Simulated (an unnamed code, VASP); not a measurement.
# Two plane-wave programs on ZnAu

```xyz
2
Lattice="3.1097 0.0000 0.0000 0.0000 3.1097 0.0000 0.0000 0.0000 3.1097" Properties=species:S:1:pos:R:3 pbc="T T T"
Zn    1.5548    1.5548    1.5548
Au    0.0000    0.0000    0.0000
```

Alike in both runs: task single point; functional PBE; k mesh 6 × 6 × 6; occupations gaussian, width 0.1 eV; no spin polarisation.

```csv
,VASP,unnamed code
version,VASP 6.6.1,unnamed code
potentials or method,"VASP PAW PBE potentials, release 64 (Zn, Au), cutoff 500 eV","scalar-relativistic, plane waves, PAW"
valence electrons in the cell,23,31
```

|  | VASP | unnamed code | unnamed code less VASP |
| --- | --- | --- | --- |
| gap on the k mesh at the Fermi level (eV) | none | none | - |
| pressure (GPa) | 10.6 | 10.4 | -0.17 |

A gap of «none» marks a metal or a gap that the smearing closes. VASP's potentials hold 23 valence electrons a cell and the unnamed code's 31, so a difference there can come from the potentials and not from the codes.

Neither program's run includes spin-orbit coupling.
